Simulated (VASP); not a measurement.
# GaN (Cm) in VASP: further runs

GaN is run at these levels: PBE; tasks: single point.

All numbers are computed with VASP 6.6.1; they aren't measurements. Logs are shortened: lines on timing, memory, paths and dates and some standing lists are left out, and cuts for length are marked.

## Step 1: The cell of the first run

It takes space group Cm (No. 8, monoclinic). The conventional cell has a = 5.520 Å, b = 3.187 Å, c = 15.674 Å, α = 90.00°, β = 95.05°, γ = 90.00°. Within 2.6 Å of Ga (site symmetry m) lie 4 N at 1.95 to 2.39 Å. Ga (site symmetry m) has 4 N at 1.95 Å within 2.6 Å. Within 2.6 Å of Ga (site symmetry m) lie 4 N at 1.95 Å. Ga (site symmetry m) has 4 N at 1.95 Å within 2.6 Å. Ga (site symmetry m) has 4 N at 1.95 Å within 2.6 Å. Within 2.6 Å of Ga (site symmetry m) lie 4 N at 1.95 Å. Within 2.6 Å of N (site symmetry m) lie 4 Ga at 1.95 Å. N (site symmetry m) has 4 Ga at 1.95 Å within 2.6 Å.

## Step 2: Single point, PBE

Contents of INCAR:

```
SYSTEM = GaN
ALGO = Normal
EDIFF = 1E-6
ENCUT = 520
GGA = PE
ISIF = 2
ISMEAR = 0
LASPH = .TRUE.
LCHARG = .TRUE.
LELF = .TRUE.
LREAL = .FALSE.
LVHAR = .TRUE.
LWAVE = .FALSE.
NBANDS = 66
NELM = 60
PREC = Accurate
SIGMA = 0.05
```

Contents of KPOINTS:

```
k-points
0
G
  10 10 2
  0 0 0
```

Contents of POSCAR:

```
GaN
1.0
    2.2535006075     -2.2535006075      0.0000000000
    2.2535006075      0.0000000000     -2.2535006075
   12.3942533412      7.3238769744      7.3238769744
Ga N
6 6
Direct
    0.6198166667      0.6198166667      0.0624666667
   -0.6718500000     -0.6718500000      0.8958000000
    0.1614833333      0.1614833333      0.2291333333
    0.2448166667      0.2448166667      0.5624666667
   -0.2968500000     -0.2968500000      0.3958000000
   -0.2135166667     -0.2135166667      0.7291333333
    0.3385666667      0.3385666667      0.4374666667
    0.7969000000      0.7969000000      0.2708000000
   -0.1197666667     -0.1197666667      0.6041333333
   -0.0364333333     -0.0364333333      0.9374666667
   -0.5781000000     -0.5781000000      0.7708000000
    0.2552333333      0.2552333333      0.1041333333
```

Potentials or basis: VASP PAW PBE potentials, release 64 (Ga_d, N).

Started as:

```sh
> cat potpaw_PBE.64/Ga_d/POTCAR potpaw_PBE.64/N/POTCAR > POTCAR
> mpirun -np 1 vasp_std > vasp.out
```

OUTCAR:

```text
SYSTEM = GaN
   EDIFF = 1E-6
   ENCUT = 520
   GGA = PE
   ISIF = 2
   ISMEAR = 0
   LASPH = .TRUE.
   LREAL = .FALSE.
   NELM = 60
   PREC = Accurate

 ion  position               nearest neighbor table
   1  0.620  0.620  0.062-  12 1.95  12 1.95  12 1.95
   2  0.328  0.328  0.896-  10 1.95  11 1.95  10 1.95  10 1.95
   3  0.161  0.161  0.229-   8 1.95  12 1.95   8 1.95   8 1.95
   4  0.245  0.245  0.562-   9 1.95   9 1.95   7 1.95   9 1.95
   5  0.703  0.703  0.396-   7 1.95   8 1.95   7 1.95   7 1.95
   6  0.786  0.786  0.729-  11 1.95   9 1.95  11 1.95  11 1.95
   7  0.339  0.339  0.437-   5 1.95   4 1.95   5 1.95   5 1.95
   8  0.797  0.797  0.271-   3 1.95   5 1.95   3 1.95   3 1.95
   9  0.880  0.880  0.604-   4 1.95   4 1.95   6 1.95   4 1.95
  10  0.964  0.964  0.937-   2 1.95   2 1.95   2 1.95
  11  0.422  0.422  0.771-   6 1.95   2 1.95   6 1.95   6 1.95
  12  0.255  0.255  0.104-   1 1.95   1 1.95   3 1.95   1 1.95

  LATTYP: Found a base centered monoclinic cell.
 ALAT       =     5.5199266234
 B/A-ratio  =     0.5773502692
 C/A-ratio  =     2.8394541729
 COS(beta)  =    -0.0880450906

  Lattice vectors:

 A1 = (   2.2535006075,  -2.2535006075,   0.0000000000)
 A2 = (   2.2535006075,   0.0000000000,  -2.2535006075)
 A3 = (   7.8872521262,   9.5773775819,   9.5773775819)

Analysis of symmetry for initial positions (statically):
=====================================================================
 Subroutine PRICEL returns:
 Original cell was already a primitive cell.

 Routine SETGRP: Setting up the symmetry group for a
 base centered monoclinic supercell.

 Subroutine GETGRP returns: Found  2 space group operations
 (whereof  2 operations were pure point group operations)
 out of a pool of  4 trial point group operations.

The static configuration has the point symmetry C_1h.

Analysis of symmetry for dynamics (positions and initial velocities):
=====================================================================
 Subroutine PRICEL returns:
 Original cell was already a primitive cell.

 Routine SETGRP: Setting up the symmetry group for a
 base centered monoclinic supercell.

 Subroutine GETGRP returns: Found  2 space group operations
 (whereof  2 operations were pure point group operations)
 out of a pool of  4 trial point group operations.

The dynamic configuration has the point symmetry C_1h.

 Subroutine INISYM returns: Found  2 space group operations
 (whereof  2 operations are pure point group operations),
 and found     1 'primitive' translations

----------------------------------------------------------------------------------------

                                     Primitive cell

  volume of cell :     137.3265

  direct lattice vectors                    reciprocal lattice vectors
     2.253500607 -2.253500607  0.000000000     0.120183386 -0.323570655  0.120183386
     2.253500607  0.000000000 -2.253500607     0.120183386  0.120183386 -0.323570655
    12.394253341  7.323876974  7.323876974     0.036979503  0.036979503  0.036979503

  length of vectors
     3.186931122  3.186931122 16.152271164     0.365494270  0.365494270  0.064050379

  position of ions in fractional coordinates (direct lattice)
     0.619816667  0.619816667  0.062466667
     0.328150000  0.328150000  0.895800000
     0.161483333  0.161483333  0.229133333
     0.244816667  0.244816667  0.562466667
     0.703150000  0.703150000  0.395800000
     0.786483333  0.786483333  0.729133333
     0.338566667  0.338566667  0.437466667
     0.796900000  0.796900000  0.270800000
     0.880233333  0.880233333  0.604133333
     0.963566667  0.963566667  0.937466667
     0.421900000  0.421900000  0.770800000
     0.255233333  0.255233333  0.104133333

  ion indices of the primitive-cell ions
   primitive index   ion index
                 1           1
                 2           2
                 3           3
                 4           4
                 5           5
                 6           6
                 7           7
                 8           8
                 9           9
                10          10
                11          11
                12          12

----------------------------------------------------------------------------------------

 KPOINTS: k-points

Automatic generation of k-mesh.
 Grid dimensions read from file:
 generate k-points for:   10   10    2

 Generating k-lattice:

  Cartesian coordinates                     Fractional coordinates (reciprocal lattice)
     0.012018339 -0.032357065  0.012018339     0.100000000  0.000000000 -0.000000000
     0.012018339  0.012018339 -0.032357065     0.000000000  0.100000000 -0.000000000
     0.018489752  0.018489752  0.018489752     0.000000000  0.000000000  0.500000000

  Length of vectors
     0.036549427  0.036549427  0.032025189

  Shift w.r.t. Gamma in fractional coordinates (k-lattice)
     0.000000000  0.000000000  0.000000000

 Subroutine IBZKPT returns following result:
 ===========================================

 Found     62 irreducible k-points:

 Following reciprocal coordinates:
            Coordinates               Weight
  0.000000  0.000000  0.000000      1.000000
  0.100000  0.000000  0.000000      4.000000
  0.200000  0.000000  0.000000      4.000000
  0.300000  0.000000  0.000000      4.000000
  0.400000  0.000000  0.000000      4.000000
  0.500000  0.000000  0.000000      2.000000
[... 16 lines left out ...]
  0.300000  0.300000  0.000000      2.000000
  0.400000  0.300000  0.000000      4.000000
 [... further k-points ...]
   k-points           NKPTS =     62   k-points in BZ     NKDIM =     62   number of bands    NBANDS=     66
   number of dos      NEDOS =    301   number of ions     NIONS =     12
   total plane-waves  NPLWV =  69120
   dimension x,y,z NGX =    24 NGY =   24 NGZ =  120
   dimension x,y,z NGXF=    48 NGYF=   48 NGZF=  240
   ions per type =               6   6
   NGX,Y,Z   is equivalent  to a cutoff of  12.52, 12.52, 12.35 a.u.
   NGXF,Y,Z  is equivalent  to a cutoff of  25.04, 25.04, 24.70 a.u.
 SYSTEM =  GaN
   PREC   = accura    normal or accurate (medium, high low for compatibility)
   ISTART =      0    job   : 0-new  1-cont  2-samecut
   ICHARG =      2    charge: 1-file 2-atom 10-const
   ISPIN  =      1    spin polarized calculation?
   LNONCOLLINEAR =      F non collinear calculations
   LSORBIT =      F    spin-orbit coupling
   LASPH  =      T    aspherical Exc in radial PAW
   ENCUT  =  520.0 eV  38.22 Ry    6.18 a.u.   5.93  5.93 30.03*2*pi/ulx,y,z
   NELM   =     60;   NELMIN=  2; NELMDL= -5     # of ELM steps
   EDIFF  = 0.1E-05   stopping-criterion for ELM
   LREAL  =      F    real-space projection
   EDIFFG = 0.1E-04   stopping-criterion for IOM
   NSW    =      0    number of steps for IOM
   IBRION =     -1    ionic relax: 0-MD 1-quasi-New 2-CG
   NFREE  =      0    steps in history (QN), initial steepest desc. (CG)
   ISIF   =      2    stress and relaxation
   ISYM   =      2    0-nonsym 1-usesym 2-fastsym
   POTIM  = 0.5000    time-step for ionic-motion
   TEBEG  =    0.0;   TEEND  =   0.0 temperature during run
   PSTRESS=    0.0 pullay stress
   NELECT =     108.0000    total number of electrons
   NUPDOWN=      -1.0000    fix difference up-down
   EMIN   =  10.00;   EMAX   =-10.00  energy-range for DOS
   EFERMI =   0.00;   METHOD = LEGACY
   ISMEAR =     0;   SIGMA  =   0.05  broadening in eV -4-tet -1-fermi 0-gaus
   EFERMI_NEDOS =   21; number of points for ismear=-14 and -15
   IALGO  =     38    algorithm
   IMIX   =      4    mixing-type and parameters
     AMIX     =   0.40;   BMIX     =  1.00
     AMIX_MAG =   1.60;   BMIX_MAG =  1.00
  volume/ion in A,a.u.               =      11.44        77.23
  Fermi-wavevector in a.u.,A,eV,Ry     =   1.511117  2.855596 31.068543  2.283473
  Thomas-Fermi vector in A             =   2.621216
   LORBIT       =      0    0 simple, 1 ext, 2 COOP (PROOUT), +10 PAW based schemes
   GGA     = PE    functional components
   LHFCALC =     F    Hartree Fock is set to
   AEXX    =    0.0000 exact exchange contribution
   IVDW    =     0    specifies the selected vdW correction
   LEPSILON=     F    determine dielectric tensor
   LRPA    =     F    only Hartree local field effects (RPA)
 non-spin polarized calculation
 Gauss-broadening in eV      SIGMA  =   0.05
  energy-cutoff  :      520.00
  volume of cell :      137.33
 maximum number of plane-waves:      3726
   NGX = 11   NGY = 11   NGZ = 59

 number of electron     107.9999967 magnetization

 Free energy of the ion-electron system (eV)
  ---------------------------------------------------
  ext. energy  EPLUGINS =         0.00000000
  ---------------------------------------------------
  free energy    TOTEN  =       -71.85338274 eV

  energy without entropy =      -71.85338274  energy(sigma->0) =      -71.85338274

 E-fermi :   5.7706     XC(G=0): -11.6999

 val. band max:        5.4902711406   @ k =   0.0000   0.0000   0.0000
 cond. band min:       6.8415758626   @ k =   0.0000   0.0000   0.0000
 fundamental gap:      1.3513047220
 Fermi energy:         5.7705581265

 k-point     1 :       0.0000    0.0000    0.0000
  band No.  band energies     occupation
      1     -10.7755      2.00000
      2     -10.4468      2.00000
      3     -10.2612      2.00000
      4      -9.9680      2.00000
      5      -9.7471      2.00000
      6      -9.3920      2.00000
[... 58 lines left out ...]
     65      14.6794      0.00000
     66      14.7174      0.00000

 k-point     2 :       0.1000    0.0000    0.0000
  band No.  band energies     occupation
      1     -10.6846      2.00000
      2     -10.3736      2.00000
      3     -10.1826      2.00000
      4      -9.9242      2.00000
      5      -9.7041      2.00000
      6      -9.3563      2.00000
[... 1507 lines left out ...]
     65      13.4382      0.00000
     66      13.9167      0.00000

 k-point    24 :       0.4000    0.3000    0.0000
  band No.  band energies     occupation
      1     -10.1288      2.00000
      2      -9.9261      2.00000
      3      -9.7626      2.00000
      4      -9.6064      2.00000
      5      -9.4384      2.00000
      6      -9.1260      2.00000
[... 58 lines left out ...]
     65      13.4989      0.00000
     66      13.7889      0.00000

 [... further k-points ...]
[... 5 lines left out ...]
  --------------------------------------------------------------------------------------
  -------------------------------------------------------------------------------------
  Total        3.3317692      3.0845988      3.0845988      1.3648745     -1.1277439      1.3648755
  in kB       38.8714912     35.9877737     35.9877737     15.9238843    -13.1573000     15.9238958
  external PRESSURE =      36.9490128 kB  Pullay stress =       0.0000000 kB

 VOLUME and BASIS-vectors are now :
 -----------------------------------------------------------------------------
  energy-cutoff  :      520.00
  volume of cell :      137.33
      direct lattice vectors                 reciprocal lattice vectors
     2.253500607 -2.253500607  0.000000000     0.120183386 -0.323570655  0.120183386
     2.253500607  0.000000000 -2.253500607     0.120183386  0.120183386 -0.323570655
    12.394253341  7.323876974  7.323876974     0.036979503  0.036979503  0.036979503

 POSITION                                       TOTAL-FORCE (eV/Angst)
 -----------------------------------------------------------------------------------
      3.56774     -0.93926     -0.93926         0.212772     -0.649559     -0.649559
     12.58174      5.82124      5.82124         0.093207     -0.191658     -0.191658
      3.56774      1.31424      1.31424         0.100605      0.115142      0.115142
      8.07474      3.56774      3.56774         0.093380      0.091929      0.091929
      8.07474      1.31424      1.31424         0.096158      0.092487      0.092487
     12.58174      3.56774      3.56774         0.109448      0.096316      0.096316
      6.94799      2.44099      2.44099        -0.091810     -0.091224     -0.091224
      6.94799      0.18749      0.18749        -0.068389     -0.084974     -0.084974
     11.45499      2.44099      2.44099        -0.099161     -0.090959     -0.090959
     15.96200      4.69449      4.69449        -0.160207      0.824670      0.824670
     11.45499      4.69449      4.69449        -0.196358     -0.102672     -0.102672
      2.44099      0.18749      0.18749        -0.089646     -0.009497     -0.009497
 -----------------------------------------------------------------------------------
    total drift:                                0.002127      0.000502      0.000502

  FREE ENERGIE OF THE ION-ELECTRON SYSTEM (eV)
  ---------------------------------------------------
  free  energy   TOTEN  =       -71.8533827356 eV

  energy  without entropy=      -71.8533827356  energy(sigma->0) =      -71.85338274
```

It took 29 min on 1 thread of AMD EPYC 7R13 (Zen 3), shared host; peak memory 0.46 GiB.

Results:

```
Free energy            : -71.8534 eV
Pressure               : 3.7 GPa
Largest force          : 1.177 eV/Å
Band gap on the k mesh : 1.35 eV, direct
```

Forces in eV/Å, atoms in the order of the input:
```
Ga   0.213 -0.650 -0.650
Ga   0.093 -0.192 -0.192
Ga   0.101  0.115  0.115
Ga   0.093  0.092  0.092
Ga   0.096  0.092  0.092
Ga   0.109  0.096  0.096
N   -0.092 -0.091 -0.091
N   -0.068 -0.085 -0.085
N   -0.099 -0.091 -0.091
N   -0.160  0.825  0.825
N   -0.196 -0.103 -0.103
N   -0.090 -0.009 -0.009
```

Caveat: forces of over 1 eV/Å act on the atoms, so gaps and moduli don't describe the material at rest.

(Continued in part 2 of 2.)
